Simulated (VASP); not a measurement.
# ZnS (P6_3mc) in VASP: notebook

The runs below take ZnS through single point, with PBE.

All numbers are computed with VASP 6.6.1; they aren't measurements. Logs are shortened: lines on timing, memory, paths and dates and some standing lists are left out, and cuts for length are marked.

## (1) The cell of the first run

Symmetry: P6_3mc, No. 186, hexagonal system. Conventional cell: a = 3.811 Å, b = 3.811 Å, c = 6.234 Å, α = 90.00°, β = 90.00°, γ = 120.00°. Within 3.1 Å of Zn (site symmetry 3m) lie 4 S at 2.31 to 2.40 Å. S (site symmetry 3m) has 4 Zn at 2.31 to 2.40 Å within 3.1 Å.

## (2) Single point, PBE

INCAR

```
PREC = Accurate
ENCUT = 500
EDIFF = 1E-6
ISMEAR = 0
SIGMA = 0.05
LREAL = F
LASPH = T
NELM = 120
ALGO = Normal
ISIF = 2
LWAVE = F
LCHARG = F
GGA = PE
NBANDS = 26
GGA_COMPAT = F
```

KPOINTS

```
Automatic mesh
0
Gamma
  8 8 4
```

POSCAR

```
ZnS
1.0
    3.8109979849      0.0000000000      0.0000000000
   -1.9054989924      3.3004210687      0.0000000000
    0.0000000000      0.0000000000      6.2339986967
Zn S
2 2
Direct
    0.3333333333      0.6666666667      0.0000000000
    0.6666666667      0.3333333333      0.5000000000
    0.3333333333      0.6666666667      0.3850000000
    0.6666666667      0.3333333333      0.8850000000
```

Potentials or basis: VASP PAW PBE potentials, release 64 (Zn, S).

Launch:

```
> cat potpaw_PBE.64/Zn/POTCAR potpaw_PBE.64/S/POTCAR > POTCAR
> mpirun -np 1 vasp_std > vasp.out
```

OUTCAR:

```text
PREC = Accurate
   ENCUT = 500
   EDIFF = 1E-6
   ISMEAR = 0
   LREAL = F
   LASPH = T
   NELM = 120
   ISIF = 2
   GGA = PE

 ion  position               nearest neighbor table
   1  0.333  0.667  0.000-   4 2.31   4 2.31   4 2.31   3 2.40
   2  0.667  0.333  0.500-   3 2.31   3 2.31   3 2.31   4 2.40
   3  0.333  0.667  0.385-   2 2.31   2 2.31   2 2.31   1 2.40
   4  0.667  0.333  0.885-   1 2.31   1 2.31   1 2.31   2 2.40

  LATTYP: Found a hexagonal cell.
 ALAT       =     3.8109979849
 C/A-ratio  =     1.6357916539

  Lattice vectors:

 A1 = (   3.8109979849,   0.0000000000,   0.0000000000)
 A2 = (  -1.9054989924,   3.3004210687,   0.0000000000)
 A3 = (   0.0000000000,   0.0000000000,   6.2339986967)

Analysis of symmetry for initial positions (statically):
=====================================================================
 Subroutine PRICEL returns:
 Original cell was already a primitive cell.

 Routine SETGRP: Setting up the symmetry group for a
 hexagonal supercell.

 Subroutine GETGRP returns: Found 12 space group operations
 (whereof  6 operations were pure point group operations)
 out of a pool of 24 trial point group operations.

The static configuration has the point symmetry C_3v.
 The point group associated with its full space group is C_6v.

Analysis of symmetry for dynamics (positions and initial velocities):
=====================================================================
 Subroutine PRICEL returns:
 Original cell was already a primitive cell.

 Routine SETGRP: Setting up the symmetry group for a
 hexagonal supercell.

 Subroutine GETGRP returns: Found 12 space group operations
 (whereof  6 operations were pure point group operations)
 out of a pool of 24 trial point group operations.

The dynamic configuration has the point symmetry C_3v.
 The point group associated with its full space group is C_6v.

 Subroutine INISYM returns: Found 12 space group operations
 (whereof  6 operations are pure point group operations),
 and found     1 'primitive' translations

----------------------------------------------------------------------------------------

                                     Primitive cell

  volume of cell :      78.4106

  direct lattice vectors                    reciprocal lattice vectors
     3.810997985  0.000000000  0.000000000     0.262398459  0.151495821  0.000000000
    -1.905498992  3.300421069  0.000000000     0.000000000  0.302991642  0.000000000
     0.000000000  0.000000000  6.233998697     0.000000000  0.000000000  0.160410685

  length of vectors
     3.810997985  3.810997985  6.233998697     0.302991642  0.302991642  0.160410685

  position of ions in fractional coordinates (direct lattice)
     0.333333333  0.666666667  0.000000000
     0.666666667  0.333333333  0.500000000
     0.333333333  0.666666667  0.385000000
     0.666666667  0.333333333  0.885000000

  ion indices of the primitive-cell ions
   primitive index   ion index
                 1           1
                 2           2
                 3           3
                 4           4

----------------------------------------------------------------------------------------

 KPOINTS: Automatic mesh

Automatic generation of k-mesh.
 Grid dimensions read from file:
 generate k-points for:    8    8    4

 Generating k-lattice:

  Cartesian coordinates                     Fractional coordinates (reciprocal lattice)
     0.032799807  0.018936978  0.000000000     0.125000000  0.000000000  0.000000000
     0.000000000  0.037873955  0.000000000     0.000000000  0.125000000  0.000000000
     0.000000000  0.000000000  0.040102671     0.000000000  0.000000000  0.250000000

  Length of vectors
     0.037873955  0.037873955  0.040102671

  Shift w.r.t. Gamma in fractional coordinates (k-lattice)
     0.000000000  0.000000000  0.000000000

 Subroutine IBZKPT returns following result:
 ===========================================

 Found     30 irreducible k-points:

 Following reciprocal coordinates:
            Coordinates               Weight
  0.000000  0.000000  0.000000      1.000000
  0.125000  0.000000  0.000000      6.000000
  0.250000  0.000000  0.000000      6.000000
  0.375000  0.000000  0.000000      6.000000
  0.500000  0.000000  0.000000      3.000000
  0.125000  0.125000  0.000000      6.000000
[... 16 lines left out ...]
  0.250000  0.000000  0.500000      6.000000
  0.375000  0.000000  0.500000      6.000000
 [... further k-points ...]
   k-points           NKPTS =     30   k-points in BZ     NKDIM =     30   number of bands    NBANDS=     26
   number of dos      NEDOS =    301   number of ions     NIONS =      4
   total plane-waves  NPLWV =  37632
   dimension x,y,z NGX =    28 NGY =   28 NGZ =   48
   dimension x,y,z NGXF=    56 NGYF=   56 NGZF=   96
   ions per type =               2   2
   NGX,Y,Z   is equivalent  to a cutoff of  12.21, 12.21, 12.80 a.u.
   NGXF,Y,Z  is equivalent  to a cutoff of  24.43, 24.43, 25.60 a.u.
 SYSTEM =  unknown system
   PREC   = accura    normal or accurate (medium, high low for compatibility)
   ISTART =      0    job   : 0-new  1-cont  2-samecut
   ICHARG =      2    charge: 1-file 2-atom 10-const
   ISPIN  =      1    spin polarized calculation?
   LNONCOLLINEAR =      F non collinear calculations
   LSORBIT =      F    spin-orbit coupling
   LASPH  =      T    aspherical Exc in radial PAW
   ENCUT  =  500.0 eV  36.75 Ry    6.06 a.u.   6.95  6.95 11.37*2*pi/ulx,y,z
   NELM   =    120;   NELMIN=  2; NELMDL= -5     # of ELM steps
   EDIFF  = 0.1E-05   stopping-criterion for ELM
   LREAL  =      F    real-space projection
[... 7 lines left out ...]
   TEBEG  =    0.0;   TEEND  =   0.0 temperature during run
   PSTRESS=    0.0 pullay stress
   NELECT =      36.0000    total number of electrons
   NUPDOWN=      -1.0000    fix difference up-down
   EMIN   =  10.00;   EMAX   =-10.00  energy-range for DOS
   EFERMI =   0.00;   METHOD = LEGACY
   ISMEAR =     0;   SIGMA  =   0.05  broadening in eV -4-tet -1-fermi 0-gaus
   EFERMI_NEDOS =   21; number of points for ismear=-14 and -15
   IALGO  =     38    algorithm
   IMIX   =      4    mixing-type and parameters
     AMIX     =   0.40;   BMIX     =  1.00
     AMIX_MAG =   1.60;   BMIX_MAG =  1.00
  volume/ion in A,a.u.               =      19.60       132.29
  Fermi-wavevector in a.u.,A,eV,Ry     =   1.262944  2.386618 21.701665  1.595027
  Thomas-Fermi vector in A             =   2.396326
   LORBIT       =      0    0 simple, 1 ext, 2 COOP (PROOUT), +10 PAW based schemes
   GGA     = PE    functional components
   LHFCALC =     F    Hartree Fock is set to
   AEXX    =    0.0000 exact exchange contribution
   IVDW    =     0    specifies the selected vdW correction
   LEPSILON=     F    determine dielectric tensor
   LRPA    =     F    only Hartree local field effects (RPA)
 non-spin polarized calculation
 Gauss-broadening in eV      SIGMA  =   0.05
  energy-cutoff  :      500.00
  volume of cell :       78.41
 maximum number of plane-waves:      2012
 NGX is ok and might be reduce to    28

 number of electron      35.9999977 magnetization

 Free energy of the ion-electron system (eV)
  ---------------------------------------------------
  ext. energy  EPLUGINS =         0.00000000
  ---------------------------------------------------
  free energy    TOTEN  =       -13.65333841 eV

  energy without entropy =      -13.65333841  energy(sigma->0) =      -13.65333841

 E-fermi :   2.4262     XC(G=0):  -9.6512

 val. band max:        2.1626375685   @ k =   0.0000   0.0000   0.0000
 cond. band min:       4.4157296968   @ k =   0.0000   0.0000   0.0000
 fundamental gap:      2.2530921283
 Fermi energy:         2.4261560578

 k-point     1 :       0.0000    0.0000    0.0000
  band No.  band energies     occupation
      1     -11.0311      2.00000
      2     -10.1081      2.00000
      3      -4.2064      2.00000
      4      -4.2064      2.00000
      5      -4.1421      2.00000
      6      -4.1421      2.00000
[... 18 lines left out ...]
     25       9.7855      0.00000
     26      11.4725      0.00000

 k-point     2 :       0.1250    0.0000    0.0000
  band No.  band energies     occupation
      1     -10.9248      2.00000
      2     -10.0470      2.00000
      3      -4.2149      2.00000
      4      -4.1812      2.00000
      5      -4.1351      2.00000
      6      -4.1097      2.00000
[... 18 lines left out ...]
     25      10.2701      0.00000
     26      10.8064      0.00000

 k-point     3 :       0.2500    0.0000    0.0000
  band No.  band energies     occupation
      1     -10.6397      2.00000
      2      -9.9042      2.00000
      3      -4.2163      2.00000
      4      -4.1253      2.00000
      5      -4.1116      2.00000
      6      -4.0285      2.00000
[... 18 lines left out ...]
     25      10.6044      0.00000
     26      11.1019      0.00000

 k-point     4 :       0.3750    0.0000    0.0000
  band No.  band energies     occupation
      1     -10.2877      2.00000
      2      -9.7885      2.00000
      3      -4.1861      2.00000
      4      -4.0806      2.00000
      5      -4.0471      2.00000
      6      -3.9400      2.00000
[... 18 lines left out ...]
     25      10.9604      0.00000
     26      12.4441      0.00000

 k-point     5 :       0.5000    0.0000    0.0000
  band No.  band energies     occupation
      1     -10.0951      2.00000
      2      -9.7734      2.00000
      3      -4.1707      2.00000
      4      -4.0664      2.00000
      5      -3.9540      2.00000
      6      -3.9035      2.00000
[... 18 lines left out ...]
     25      11.2477      0.00000
     26      13.5306      0.00000

 k-point     6 :       0.1250    0.1250    0.0000
  band No.  band energies     occupation
      1     -10.7285      2.00000
      2      -9.9448      2.00000
      3      -4.2091      2.00000
      4      -4.1498      2.00000
      5      -4.1013      2.00000
      6      -4.0873      2.00000
[... 427 lines left out ...]
 k-point    21 :       0.0000    0.0000    0.5000
  band No.  band energies     occupation
      1     -10.6083      2.00000
      2     -10.6083      2.00000
      3      -4.1811      2.00000
      4      -4.1811      2.00000
      5      -4.1811      2.00000
      6      -4.1811      2.00000
[... 18 lines left out ...]
     25       8.9987      0.00000
     26       8.9987      0.00000

 k-point    22 :       0.1250    0.0000    0.5000
  band No.  band energies     occupation
      1     -10.5195      2.00000
      2     -10.5195      2.00000
      3      -4.1948      2.00000
      4      -4.1948      2.00000
      5      -4.1518      2.00000
      6      -4.1518      2.00000
[... 18 lines left out ...]
     25       9.4282      0.00000
     26       9.4282      0.00000

 k-point    23 :       0.2500    0.0000    0.5000
  band No.  band energies     occupation
      1     -10.2908      2.00000
      2     -10.2908      2.00000
      3      -4.1999      2.00000
      4      -4.1999      2.00000
      5      -4.0808      2.00000
      6      -4.0808      2.00000
[... 18 lines left out ...]
     25      10.3021      0.00000
     26      10.3021      0.00000

 k-point    24 :       0.3750    0.0000    0.5000
  band No.  band energies     occupation
      1     -10.0380      2.00000
      2     -10.0380      2.00000
      3      -4.1812      2.00000
      4      -4.1812      2.00000
      5      -4.0120      2.00000
      6      -4.0120      2.00000
[... 18 lines left out ...]
     25      11.0239      0.00000
     26      11.0239      0.00000

 [... further k-points ...]

------------------------ aborting loop because EDIFF is reached ----------------------------------------

  FORCE on cell =-STRESS in cart. coord.  units (eV):
  Direction    XX          YY          ZZ          XY          YZ          ZX
  --------------------------------------------------------------------------------------
  -------------------------------------------------------------------------------------
  Total        1.5520456      1.5520456      0.5423774      0.0000000      0.0000000      0.0000000
  in kB       31.7132166     31.7132166     11.0824915      0.0000000      0.0000000      0.0000000
  external PRESSURE =      24.8363082 kB  Pullay stress =       0.0000000 kB

 VOLUME and BASIS-vectors are now :
 -----------------------------------------------------------------------------
  energy-cutoff  :      500.00
  volume of cell :       78.41
      direct lattice vectors                 reciprocal lattice vectors
     3.810997985  0.000000000  0.000000000     0.262398459  0.151495821  0.000000000
    -1.905498992  3.300421069  0.000000000     0.000000000  0.302991642  0.000000000
     0.000000000  0.000000000  6.233998697     0.000000000  0.000000000  0.160410685

 POSITION                                       TOTAL-FORCE (eV/Angst)
 -----------------------------------------------------------------------------------
     -0.00000      2.20028      0.00000        -0.000000      0.000000      0.322653
      1.90550      1.10014      3.11700         0.000000     -0.000000      0.322653
     -0.00000      2.20028      2.40009        -0.000000     -0.000000     -0.322653
      1.90550      1.10014      5.51709        -0.000000     -0.000000     -0.322653
 -----------------------------------------------------------------------------------
    total drift:                               -0.000000     -0.000000      0.000358

  FREE ENERGIE OF THE ION-ELECTRON SYSTEM (eV)
  ---------------------------------------------------
  free  energy   TOTEN  =       -13.6533384063 eV

  energy  without entropy=      -13.6533384063  energy(sigma->0) =      -13.65333841
```

It took 90 s on 1 thread of Intel Xeon 8259CL, shared host; peak memory 0.21 GiB.

What came out:

| Quantity | Value |
| --- | --- |
| Free energy | -13.6533 eV |
| Pressure | 2.5 GPa |
| Largest force | 0.323 eV/Å |
| Band gap on the k mesh | 2.25 eV |

Forces on the atoms (eV/Å):
```
Zn   0.000  0.000  0.323
Zn   0.000  0.000  0.323
S    0.000  0.000 -0.323
S    0.000  0.000 -0.323
```

Stress tensor (GPa, compression positive):
```
3.17 0.00 0.00
0.00 3.17 0.00
0.00 0.00 1.11
```

## (3) Single point, PBE

INCAR

```
SYSTEM = ZnS
PREC = Accurate
ENCUT = 500
EDIFF = 1E-6
ISMEAR = 0
SIGMA = 0.05
LREAL = .False.
LASPH = .True.
NELM = 120
ALGO = Normal
ISIF = 2
LWAVE = .False.
LCHARG = .False.
GGA = PE
NBANDS = 26
GGA_COMPAT = .False.
```

KPOINTS

```
regular mesh
0
Gamma
  8 8 4
  0 0 0
```

POSCAR

```
ZnS
1.0
    3.8068506044      0.0000000000      0.0000000000
   -1.9034253022      3.2968293318      0.0000000000
    0.0000000000      0.0000000000      6.2475893789
Zn S
2 2
Direct
    0.3333333333      0.6666666667      0.0054009070
    0.6666666667      0.3333333333      0.5054009070
    0.3333333333      0.6666666667      0.3795990930
    0.6666666667      0.3333333333      0.8795990930
```

Potentials or basis: VASP PAW PBE potentials, release 64 (Zn, S).

Launch:

```
> cat potpaw_PBE.64/Zn/POTCAR potpaw_PBE.64/S/POTCAR > POTCAR
> mpirun -np 1 vasp_std > vasp.out
```

Wall time 90 s (1 thread of Intel Xeon 8259CL, shared host); peak memory 0.21 GiB.

It converged, with:

```
Free energy            : -13.6751 eV
Pressure               : 2.3 GPa
Band gap on the k mesh : 2.21 eV
```

Levels at points of the mesh, in eV from the valence-band top:
```csv
k point,band 15,band 16,band 17,band 18,band 19,band 20,band 21,band 22
"(0.00, 0.00, 0.00)",-0.90,-0.08,0.00,0.00,2.21,3.11,6.31,6.31
"(0.50, 0.00, 0.00)",-3.29,-2.24,-1.69,-0.89,3.67,4.25,5.11,6.91
"(0.00, 0.00, 0.50)",-0.47,-0.47,-0.47,-0.47,3.57,3.57,6.77,6.77
"(0.50, 0.00, 0.50)",-1.64,-1.64,-1.62,-1.62,3.55,3.55,5.22,5.22
```
